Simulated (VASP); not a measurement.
Set up this calculation in VASP 6.6.1, as the native input.

- Task: single point
- Functional: PBEsol
- Potentials or basis: VASP PAW PBE potentials, release 64 (Zn, Cu, Sn_d, Se)
- Cutoff: 520 eV
- k mesh: 7 × 7 × 7
- Occupations: fermi-dirac, width 0.1 eV
- Spin: no spin polarisation
- Dipole correction: no
- Further INCAR settings: ALGO = Normal; EDIFF = 1e-06; NBANDS = 46

The structure of ZnCu2SnSe4 lies in POSCAR:

```
ZnCu2SnSe4
1.0
   -2.8295964069      2.8295964069      5.6596905525
    2.8295964069     -2.8295964069      5.6596905525
    2.8295964069      2.8295964069     -5.6596905525
Zn Cu Sn Se
1 2 1 4
Direct
    0.0000000000      0.0000000000      0.0000000000
    0.7500000000      0.2500000000      0.5000000000
    0.2500000000      0.7500000000      0.5000000000
    0.5000000000      0.5000000000      0.0000000000
    0.6247078962      0.6247078962      0.5217823429
    0.3752921038      0.8970744467      0.0000000000
    0.1029255533      0.1029255533      0.4782176571
    0.8970744467      0.3752921038      0.0000000000
```

These files were run (other wordings do the same):

INCAR

```
  PREC = Accurate
  ENCUT = 520
  EDIFF = 1E-6
  ISMEAR = -1
  SIGMA = 0.1
  LREAL = False
  LASPH = True
  NELM = 60
  ALGO = Normal
  ISIF = 2
  LWAVE = False
  LCHARG = False
  GGA = PS
  NBANDS = 46
```

KPOINTS

```
regular mesh
0
Gamma
  7 7 7
```

Potentials or basis: VASP PAW PBE potentials, release 64 (Zn, Cu, Sn_d, Se).

Command:

```console
$ cat potpaw_PBE.64/Zn/POTCAR potpaw_PBE.64/Cu/POTCAR potpaw_PBE.64/Sn_d/POTCAR potpaw_PBE.64/Se/POTCAR > POTCAR
$ mpirun -np 1 vasp_std > vasp.out
```

It gave:

```
Pressure               : 0.3 GPa
Largest force          : 0.017 eV/Å
Band gap on the k mesh : zero (filled and empty bands touch)
```

Caveat: semilocal functionals underestimate gaps, and a narrow one can read as zero; the PAW data sets were made with another functional, which shifts forces and pressure a little; spin-orbit coupling is left out, which moves the levels of the heavy elements.

Wall time 8 min on 1 thread of Intel(R) Xeon(R) Platinum 8488C (Sapphire Rapids) (shared host), peak memory 0.61 GiB.
